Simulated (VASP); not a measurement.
# SnO2 (R3m) in VASP: further runs

SnO2 is run at these levels: LDA; tasks: single point.

Program: VASP 6.6.1. These are calculated values, not measurements. Logs are shortened: lines on timing, memory, paths and dates and some standing lists are left out, and cuts for length are marked.

### Step 1. The cell of the first run

The typed cell holds 12 atoms: a = 5.400 Å, b = 5.400 Å, c = 5.400 Å, α = 66.99°, β = 66.99°, γ = 66.99°.

### Step 2. Single point, LDA (10.67 Å³/atom)

INCAR reads:

```
SYSTEM = SnO2
PREC     = Accurate       ! precision mode
ENCUT    = 520            ! plane-wave cutoff, eV
EDIFF    = 1E-7           ! SCF threshold, eV
ISMEAR   = 0              ! smearing method
SIGMA    = 0.05           ! smearing width, eV
LREAL    = .FALSE.        ! projectors in reciprocal space
LASPH    = .TRUE.         ! aspherical terms in the spheres
NELM     = 60             ! most SCF steps
ALGO     = Normal         ! electronic algorithm
ISIF     = 2              ! what is computed and relaxed
LWAVE    = .FALSE.        ! write WAVECAR
LCHARG   = .TRUE.         ! write CHGCAR
GGA      = CA             ! functional
LELF     = .TRUE.         ! ELF
LVHAR    = .TRUE.       
NBANDS   = 64             ! bands
```

KPOINTS reads:

```
regular mesh
0
G
  6 6 6
  0 0 0
```

POSCAR reads:

```
SnO2
1.0
    2.9798937650      1.7204424674      4.1613223130
   -2.9798937650      1.7204424674      4.1613223130
    0.0000000000     -3.4408849347      4.1613223130
Sn O
4 8
Direct
    0.8645353782      0.8645353782      0.8645353782
    0.3648691645      0.3648691645      0.8648751974
    0.3648691645      0.8648751974      0.3648691645
    0.8648751974      0.3648691645      0.3648691645
    0.1199116729      0.6196051221      0.6196051221
    0.6196051221      0.1199116729      0.6196051221
    0.6196051221      0.6196051221      0.1199116729
    0.6099370359      0.6099370359      0.6099370359
    0.1198492242      0.1198492242      0.1198492242
    0.1096932183      0.1096932183      0.6100024814
    0.1096932183      0.6100024814      0.1096932183
    0.6100024814      0.1096932183      0.1096932183
```

Potentials or basis: VASP PAW LDA potentials, release 64 (Sn_d, O).

On the command line:

```bash
> cat potpaw_LDA.64/Sn_d/POTCAR potpaw_LDA.64/O/POTCAR > POTCAR
> mpirun -np 1 vasp_std > vasp.out
```

OUTCAR:

```text
SYSTEM = SnO2
   PREC = Accurate
   ENCUT = 520
   EDIFF = 1E-7
   ISMEAR = 0
   LREAL = .FALSE.
   LASPH = .TRUE.
   NELM = 60
   ISIF = 2
   GGA = CA

 ion  position               nearest neighbor table
   1  0.865  0.865  0.865-   5 1.98   6 1.98   7 1.98  11 1.98  12 1.98  10 1.98   3 2.98   4 2.98
                             3 2.98   4 2.98   2 2.98   2 2.98
   2  0.365  0.365  0.865-  11 1.98  12 1.98   9 1.98   8 1.98   5 1.98   6 1.98   3 2.98   4 2.98
                             1 2.98   1 2.98   4 2.98   3 2.98
   3  0.365  0.865  0.365-  10 1.98  12 1.98   9 1.98   8 1.98   7 1.98   5 1.98   2 2.98   4 2.98
                             1 2.98   1 2.98   2 2.98   4 2.98
   4  0.865  0.365  0.365-  10 1.98  11 1.98   9 1.98   8 1.98   7 1.98   6 1.98   2 2.98   3 2.98
                             1 2.98   1 2.98   2 2.98   3 2.98
   5  0.120  0.620  0.620-   1 1.98   2 1.98   3 1.98
   6  0.620  0.120  0.620-   1 1.98   2 1.98   4 1.98
   7  0.620  0.620  0.120-   1 1.98   3 1.98   4 1.98
   8  0.610  0.610  0.610-   3 1.98   4 1.98   2 1.98
   9  0.120  0.120  0.120-   3 1.98   4 1.98   2 1.98
  10  0.110  0.110  0.610-   3 1.98   4 1.98   1 1.98
  11  0.110  0.610  0.110-   2 1.98   4 1.98   1 1.98
  12  0.610  0.110  0.110-   2 1.98   3 1.98   1 1.98

  LATTYP: Found a trigonal (rhomboedric) cell.
 ALAT       =     5.3996567045
 COS(alpha) =     0.3908850487

  Lattice vectors:

 A1 = (   2.9798937650,   1.7204424674,   4.1613223130)
 A2 = (  -2.9798937650,   1.7204424674,   4.1613223130)
 A3 = (   0.0000000000,  -3.4408849347,   4.1613223130)

Analysis of symmetry for initial positions (statically):
=====================================================================
 Subroutine PRICEL returns:
 Original cell was already a primitive cell.

 Routine SETGRP: Setting up the symmetry group for a
 trigonal (rhombohedral) supercell.

 Subroutine GETGRP returns: Found  6 space group operations
 (whereof  6 operations were pure point group operations)
 out of a pool of 12 trial point group operations.

The static configuration has the point symmetry C_3v.

Analysis of symmetry for dynamics (positions and initial velocities):
=====================================================================
 Subroutine PRICEL returns:
 Original cell was already a primitive cell.

 Routine SETGRP: Setting up the symmetry group for a
 trigonal (rhombohedral) supercell.

 Subroutine GETGRP returns: Found  6 space group operations
 (whereof  6 operations were pure point group operations)
 out of a pool of 12 trial point group operations.

The dynamic configuration has the point symmetry C_3v.

 Subroutine INISYM returns: Found  6 space group operations
 (whereof  6 operations are pure point group operations),
 and found     1 'primitive' translations

----------------------------------------------------------------------------------------

                                     Primitive cell

  volume of cell :     128.0040

  direct lattice vectors                    reciprocal lattice vectors
     2.979893765  1.720442467  4.161322313     0.167791217  0.096874304  0.080102743
    -2.979893765  1.720442467  4.161322313    -0.167791217  0.096874304  0.080102743
     0.000000000 -3.440884935  4.161322313     0.000000000 -0.193748608  0.080102743

  length of vectors
     5.399656705  5.399656705  5.399656705     0.209654412  0.209654412  0.209654412

  position of ions in fractional coordinates (direct lattice)
     0.864535378  0.864535378  0.864535378
     0.364869164  0.364869164  0.864875197
     0.364869164  0.864875197  0.364869164
     0.864875197  0.364869164  0.364869164
     0.119911673  0.619605122  0.619605122
     0.619605122  0.119911673  0.619605122
     0.619605122  0.619605122  0.119911673
     0.609937036  0.609937036  0.609937036
     0.119849224  0.119849224  0.119849224
     0.109693218  0.109693218  0.610002481
     0.109693218  0.610002481  0.109693218
     0.610002481  0.109693218  0.109693218

  ion indices of the primitive-cell ions
[... 52 lines left out ...]
  ---------------------------------------------------
  ext. energy  EPLUGINS =         0.00000000
  ---------------------------------------------------
  free energy    TOTEN  =       -79.15466277 eV

  energy without entropy =      -79.15466277  energy(sigma->0) =      -79.15466277

 E-fermi :   7.1473     XC(G=0): -12.3174

 val. band max:        6.8831372845   @ k =   0.0000   0.0000   0.0000
 cond. band min:      10.1787085590   @ k =   0.0000   0.0000   0.0000
 fundamental gap:      3.2955712745
 Fermi energy:         7.1472948049

 k-point     1 :       0.0000    0.0000    0.0000
  band No.  band energies     occupation
      1     -14.5408      2.00000
      2     -14.5408      2.00000
      3     -14.5408      2.00000
      4     -13.9292      2.00000
      5     -12.9622      2.00000
      6     -12.9622      2.00000
[... 56 lines left out ...]
     63      19.1571      0.00000
     64      19.5983      0.00000

 k-point     2 :       0.1667    0.0000    0.0000
  band No.  band energies     occupation
      1     -14.4758      2.00000
      2     -14.4758      2.00000
      3     -14.4661      2.00000
      4     -13.8325      2.00000
      5     -13.0922      2.00000
      6     -12.9289      2.00000
[... 56 lines left out ...]
     63      19.0047      0.00000
     64      19.0051      0.00000

 k-point     3 :       0.3333    0.0000    0.0000
  band No.  band energies     occupation
      1     -14.3036      2.00000
      2     -14.3036      2.00000
      3     -14.2503      2.00000
      4     -13.6590      2.00000
      5     -13.3231      2.00000
      6     -13.2377      2.00000
[... 1396 lines left out ...]
     63      18.1262      0.00000
     64      18.4685      0.00000

 k-point    24 :      -0.3333    0.5000    0.1667
  band No.  band energies     occupation
      1     -14.1519      2.00000
      2     -14.1398      2.00000
      3     -14.0944      2.00000
      4     -13.7489      2.00000
      5     -13.5888      2.00000
      6     -13.3300      2.00000
[... 56 lines left out ...]
     63      17.9250      0.00000
     64      18.3157      0.00000

 [... further k-points ...]

------------------------ aborting loop because EDIFF is reached ----------------------------------------

  FORCE on cell =-STRESS in cart. coord.  units (eV):
  Direction    XX          YY          ZZ          XY          YZ          ZX
  --------------------------------------------------------------------------------------
  -------------------------------------------------------------------------------------
  Total       45.1577786     45.1577786     18.7738012     -0.0000000      0.0000000     -0.0000000
  in kB      565.2227205    565.2227205    234.9845220     -0.0000000      0.0000000     -0.0000000
  external PRESSURE =     455.1433210 kB  Pullay stress =       0.0000000 kB

 VOLUME and BASIS-vectors are now :
 -----------------------------------------------------------------------------
  energy-cutoff  :      520.00
  volume of cell :      128.00
      direct lattice vectors                 reciprocal lattice vectors
     2.979893765  1.720442467  4.161322313     0.167791217  0.096874304  0.080102743
    -2.979893765  1.720442467  4.161322313    -0.167791217  0.096874304  0.080102743
     0.000000000 -3.440884935  4.161322313     0.000000000 -0.193748608  0.080102743

 POSITION                                       TOTAL-FORCE (eV/Angst)
 -----------------------------------------------------------------------------------
      0.00000      0.00000     10.79283         0.000000     -0.000000     -0.001609
      0.00000     -1.72046      6.63570         0.000000      0.004460      0.000178
     -1.48996      0.86023      6.63570         0.003862     -0.002230      0.000178
      1.48996      0.86023      6.63570        -0.003862     -0.002230      0.000178
     -1.48903     -0.85969      5.65574         0.005979      0.003452     -1.955638
      1.48903     -0.85969      5.65574        -0.005979      0.003452     -1.955638
      0.00000      1.71939      5.65574         0.000000     -0.006904     -1.955638
      0.00000      0.00000      7.61443         0.000000      0.000000      1.952788
      0.00000      0.00000      1.49619         0.000000     -0.000000     -1.962242
      0.00000     -1.72151      3.45135         0.000000     -0.006697      1.959148
     -1.49087      0.86075      3.45135        -0.005800      0.003349      1.959148
      1.49087      0.86075      3.45135         0.005800      0.003349      1.959148
 -----------------------------------------------------------------------------------
    total drift:                               -0.000000      0.000001     -0.001608

  FREE ENERGIE OF THE ION-ELECTRON SYSTEM (eV)
  ---------------------------------------------------
  free  energy   TOTEN  =       -79.1546627715 eV

  energy  without entropy=      -79.1546627715  energy(sigma->0) =      -79.15466277
```

Run time: 3.8 min. Hardware: 1 thread of AMD EPYC 9R45 (Zen 5), shared host; peak memory 0.28 GiB.

What came out:

* Free energy: -79.1547 eV
* Pressure: 45.5 GPa
* Largest force: 1.962 eV/Å
* Band gap on the k mesh: 3.30 eV

Forces on the atoms (eV/Å):
```
Sn   0.000  0.000 -0.002
Sn   0.000  0.004  0.000
Sn   0.004 -0.002  0.000
Sn  -0.004 -0.002  0.000
O    0.006  0.003 -1.956
O   -0.006  0.003 -1.956
O    0.000 -0.007 -1.956
O    0.000  0.000  1.953
O    0.000  0.000 -1.962
O    0.000 -0.007  1.959
O   -0.006  0.003  1.959
O    0.006  0.003  1.959
```

Caveat: the stress differs along the axes, from 23 to 57 GPa; spin-orbit coupling is left out, which moves the levels of the heavy elements; forces of over 1 eV/Å act on the atoms, so gaps and moduli don't describe the material at rest.

### Step 3. Single point, LDA (11.39 Å³/atom)

This run uses another cell than the first one, of 11.39 Å³/atom.

INCAR reads:

```
SYSTEM = SnO2
PREC = Accurate
ENCUT = 520
EDIFF = 1E-7
ISMEAR = 0
SIGMA = 0.05
LREAL = .False.
LASPH = .True.
NELM = 80
ALGO = Normal
ISIF = 2
LWAVE = .False.
LCHARG = .False.
GGA = CA
NBANDS = 64
```

KPOINTS reads:

```
Automatic mesh
0
Gamma
  6 6 6
  0 0 0
```

POSCAR, as its differences from that of step 2:

```diff
@@ -2,5 +2,5 @@
 1.0
-    2.9798937650      1.7204424674      4.1613223130
-   -2.9798937650      1.7204424674      4.1613223130
-    0.0000000000     -3.4408849347      4.1613223130
+    3.3362814726      1.9262030063      3.5460223678
+   -3.3362814726      1.9262030063      3.5460223678
+    0.0000000000     -3.8524060126      3.5460223678
 Sn O
```

Potentials or basis: VASP PAW LDA potentials, release 64 (Sn_d, O).

On the command line:

```bash
> cat potpaw_LDA.64/Sn_d/POTCAR potpaw_LDA.64/O/POTCAR > POTCAR
> mpirun -np 1 vasp_std > vasp.out
```

It took 3.6 min on 1 thread of AMD EPYC 9R45 (Zen 5), shared host; peak memory 0.29 GiB.

It converged, with:

```
Free energy            : -81.8991 eV
Pressure               : 0.9 GPa
Largest force          : 0.699 eV/Å
Band gap on the k mesh : 0.95 eV
```

Forces in eV/Å, atoms in the order of the input:
```
Sn   0.000  0.000 -0.002
Sn   0.000 -0.009  0.000
Sn  -0.007  0.004  0.000
Sn   0.007  0.004  0.000
O    0.002  0.001 -0.692
O   -0.002  0.001 -0.692
O    0.000 -0.002 -0.692
O    0.000  0.000  0.699
O    0.000  0.000 -0.680
O    0.000 -0.002  0.687
O   -0.001  0.001  0.687
O    0.001  0.001  0.687
```

Stress tensor (GPa, compression positive):
```
-0.28  0.00  0.00
 0.00 -0.28  0.00
 0.00  0.00  3.37
```

Levels at points of the mesh, in eV from the valence-band top:
| k point | band 49 | band 50 | band 51 | band 52 | band 53 | band 54 | band 55 | band 56 |
| --- | --- | --- | --- | --- | --- | --- | --- | --- |
| (0.00, 0.00, 0.00) | -0.06 | 0.00 | 0.00 | 0.00 | 0.95 | 4.13 | 4.13 | 4.13 |
| (0.50, 0.00, 0.00) | -0.13 | -0.13 | -0.07 | -0.07 | 3.68 | 3.68 | 5.20 | 5.20 |
| (0.50, 0.50, 0.00) | -0.49 | -0.49 | -0.17 | -0.17 | 4.47 | 4.47 | 5.18 | 5.18 |
| (0.50, 0.50, 0.50) | -1.64 | -1.44 | -1.44 | -1.44 | 4.03 | 5.38 | 5.38 | 5.38 |

Caveat: spin-orbit coupling is left out, which moves the levels of the heavy elements.

### Step 4. Single point, LDA (13.58 Å³/atom)

This run uses another cell than the first one, of 13.58 Å³/atom.

INCAR, as its differences from that of step 3:

```diff
@@ -3,3 +3,3 @@
 ENCUT = 520
-EDIFF = 1E-7
+EDIFF = 1E-6
 ISMEAR = 0
@@ -13,3 +13,2 @@
 LCHARG = .False.
-GGA = CA
 NBANDS = 64
```

KPOINTS reads:

```
regular mesh
0
Gamma
  6 6 6
  0 0 0
```

POSCAR, as its differences from that of step 3:

```diff
@@ -2,5 +2,5 @@
 1.0
-    3.3362814726      1.9262030063      3.5460223678
-   -3.3362814726      1.9262030063      3.5460223678
-    0.0000000000     -3.8524060126      3.5460223678
+    3.3287624585      1.9218619015      4.2442097878
+   -3.3287624585      1.9218619015      4.2442097878
+    0.0000000000     -3.8437238030      4.2442097878
 Sn O
```

On the command line:

```bash
> cat potpaw_LDA.64/Sn_d/POTCAR potpaw_LDA.64/O/POTCAR > POTCAR
> mpirun -np 1 vasp_std > vasp.out
```

Wall time 11 min (1 thread of AMD EPYC 7R13, shared host); peak memory 0.4 GiB.

The run converged. Its results:

| Property | Result |
| --- | --- |
| Free energy | -81.3690 eV |
| Pressure | -15.8 GPa |
| Largest force | 0.920 eV/Å |
| Band gap on the k mesh | 0.75 eV |

Forces on the atoms (eV/Å):
```
Sn   0.000  0.000  0.008
Sn   0.000 -0.002 -0.003
Sn  -0.002  0.001 -0.003
Sn   0.002  0.001 -0.003
O   -0.002 -0.001  0.919
O    0.002 -0.001  0.919
O    0.000  0.002  0.919
O    0.000  0.000 -0.919
O    0.000  0.000  0.920
O    0.000  0.002 -0.920
O    0.002 -0.001 -0.920
O   -0.002 -0.001 -0.920
```

Stress tensor (GPa, compression positive):
```
-18.53   0.00   0.00
  0.00 -18.53   0.00
  0.00   0.00 -10.31
```

Levels at points of the mesh, in eV from the valence-band top:
| k point | band 49 | band 50 | band 51 | band 52 | band 53 | band 54 | band 55 | band 56 |
| --- | --- | --- | --- | --- | --- | --- | --- | --- |
| (0.00, 0.00, 0.00) | -0.13 | -0.13 | -0.13 | 0.00 | 0.75 | 3.86 | 3.86 | 3.86 |
| (0.50, 0.00, 0.00) | -0.43 | -0.43 | -0.12 | -0.12 | 3.21 | 3.21 | 4.57 | 4.57 |
| (0.50, 0.50, 0.00) | -0.62 | -0.62 | -0.25 | -0.25 | 3.64 | 3.64 | 4.58 | 4.58 |
| (0.50, 0.50, 0.50) | -1.20 | -1.13 | -1.13 | -1.13 | 2.88 | 4.40 | 4.40 | 4.40 |

Caveat: the stress differs along the axes, from -19 to -10 GPa; semilocal functionals underestimate gaps, and a narrow one can read as zero; spin-orbit coupling is left out, which moves the levels of the heavy elements.

### Step 5. Single point, LDA (13.58 Å³/atom)

This run uses another cell than the first one, of 13.58 Å³/atom.

INCAR reads:

```
SYSTEM = SnO2
PREC     = Accurate       ! precision mode
ENCUT    = 520            ! plane-wave cutoff, eV
EDIFF    = 1E-6           ! SCF threshold, eV
ISMEAR   = 0              ! smearing method
SIGMA    = 0.05           ! smearing width, eV
LREAL    = .FALSE.        ! projectors in reciprocal space
LASPH    = .TRUE.         ! aspherical terms in the spheres
NELM     = 60             ! most SCF steps
ALGO     = Normal         ! electronic algorithm
ISIF     = 2              ! what is computed and relaxed
LWAVE    = .FALSE.        ! write WAVECAR
LCHARG   = .TRUE.         ! write CHGCAR
LELF     = .TRUE.         ! ELF
LVHAR    = .TRUE.       
NBANDS   = 64             ! bands
```

KPOINTS reads:

```
regular mesh
0
G
  6 6 6
  0 0 0
```

POSCAR, as its differences from that of step 4:

```diff
@@ -2,5 +2,5 @@
 1.0
-    3.3287624585      1.9218619015      4.2442097878
-   -3.3287624585      1.9218619015      4.2442097878
-    0.0000000000     -3.8437238030      4.2442097878
+    3.2293166088      1.8644468134      4.5096330003
+   -3.2293166088      1.8644468134      4.5096330003
+    0.0000000000     -3.7288936268      4.5096330004
 Sn O
```

On the command line:

```bash
> cat potpaw_LDA.64/Sn_d/POTCAR potpaw_LDA.64/O/POTCAR > POTCAR
> mpirun -np 1 vasp_std > vasp.out
```

It took 11 min on 1 thread of AMD EPYC 7R13, shared host; peak memory 0.4 GiB.

Results (log left out):

```
Free energy            : -81.6038 eV
Pressure               : -11.4 GPa
Largest force          : 1.202 eV/Å
Band gap on the k mesh : 1.40 eV
```

Forces on the atoms (eV/Å):
```
Sn   0.000  0.000  0.009
Sn   0.000 -0.001 -0.003
Sn  -0.001  0.000 -0.003
Sn   0.001  0.000 -0.003
O   -0.002 -0.001  1.201
O    0.002 -0.001  1.201
O    0.000  0.002  1.201
O    0.000  0.000 -1.202
O    0.000  0.000  1.197
O    0.000  0.002 -1.199
O    0.002 -0.001 -1.199
O   -0.002 -0.001 -1.199
```

Stress tensor (GPa, compression positive):
```
-10.97   0.00   0.00
  0.00 -10.97   0.00
  0.00   0.00 -12.12
```

Levels at points of the mesh, in eV from the valence-band top:
```
           k point  band 48  band 49  band 50  band 51  band 52  band 53  band 54  band 55  band 56  band 57
(0.00, 0.00, 0.00)    -0.58    -0.06    -0.06    -0.06     0.00     1.40     4.35     4.35     4.35     5.19
(0.50, 0.00, 0.00)    -0.55    -0.48    -0.48    -0.08    -0.08     3.78     3.78     5.07     5.07     6.46
(0.50, 0.50, 0.00)    -0.80    -0.63    -0.63    -0.18    -0.18     4.11     4.11     5.13     5.13     7.11
(0.50, 0.50, 0.50)    -0.91    -0.91    -0.89    -0.89    -0.89     3.17     4.82     4.82     4.82     5.32
```

Caveat: the cell stands under tension; spin-orbit coupling is left out, which moves the levels of the heavy elements; forces of over 1 eV/Å act on the atoms, so gaps and moduli don't describe the material at rest.

### Step 6. Overview

| cell | gap on the mesh (eV) | pressure (GPa) | largest force (eV/Å) |
| --- | --- | --- | --- |
| a = 5.400 Å, angles 67.0°, 12 atoms | 3.30 | 45.5 | 1.96 |
| a = 5.236 Å, angles 79.2°, 12 atoms | 0.95 | 0.9 | 0.70 |
| a = 5.726 Å, angles 71.1°, 12 atoms | 0.75 | -15.8 | 0.92 |
| a = 5.852 Å, angles 67.0°, 12 atoms | 1.40 | -11.4 | 1.20 |

Alike in all rows: task single point; level LDA; potentials or basis VASP PAW LDA potentials, release 64 (Sn_d, O); no spin polarisation; k mesh 6 × 6 × 6; cutoff (eV) 520; smearing gaussian 0.05 eV.

Caveats: spin-orbit coupling is left out, which moves the levels of the heavy elements; forces of over 1 eV/Å act on the atoms, so gaps and moduli don't describe the material at rest (at least some runs); the stress differs along the axes, from 23 to 57 GPa (at least some runs); the stress differs along the axes, from -19 to -10 GPa (at least some runs); semilocal functionals underestimate gaps, and a narrow one can read as zero (at least some runs); the cell stands under tension (at least some runs).

Total energies depend on the potentials used, so only differences within one code and one set of settings carry meaning.
